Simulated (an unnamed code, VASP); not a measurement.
One calculation of Na, two programs

```xyz
4
Lattice="3.7503 0.0000 0.0000 -1.8751 3.2478 0.0000 0.0000 0.0000 11.8407" Properties=species:S:1:pos:R:3 pbc="T T T"
Na    0.0000    0.0000    0.0000
Na    0.0000    0.0000    5.9204
Na    0.0000    2.1652    2.9602
Na    1.8751    1.0826    8.8805
```

Alike in both runs: task relaxation of cell and atoms; functional PBEsol; k mesh 12 × 12 × 4; occupations gaussian, width 0.1 eV; no spin polarisation.

```csv
,VASP,unnamed code
version,VASP 6.6.1,unnamed code
potentials or method,"VASP PAW PBE potentials, release 64 (Na_pv)","scalar-relativistic, plane waves, PAW"
plane-wave cutoff (eV),600,420
valence electrons in the cell,28,36
```

VASP gave:

- gap on the k mesh at the Fermi level, each at its own relaxed structure (eV): none
- relaxed volume (Å³/atom): 36.35
- relaxed length of the cell vector where the two differ most in proportion (Å): 12.113

Q: What did the unnamed code give for the same quantities?

A: gap on the k mesh at the Fermi level, each at its own relaxed structure (eV): none; relaxed volume (Å³/atom): 36.38; relaxed length of the cell vector where the two differ most in proportion (Å): 12.094.

VASP's potentials were made for PBE, not for PBEsol. A gap of «none» marks a metal or a gap that the smearing closes. VASP's potentials hold 28 valence electrons a cell and the unnamed code's 36, so a difference there can come from the potentials and not from the codes.

Cost of the runs:

- unnamed code: 26 s of wall time on 1 thread of an Arm Neoverse V2, started by `dft run input.yaml --threads 1 --pin off --max-ram 2560MiB --backend cpu --events-out ev --progress --plain --runs-dir out`.

Each time is that of a single run on a host shared with other jobs, which can slow it. The unnamed code's time covers its whole relaxation, of 4 steps. The unnamed code was a development build. These times show the scale of the cost.
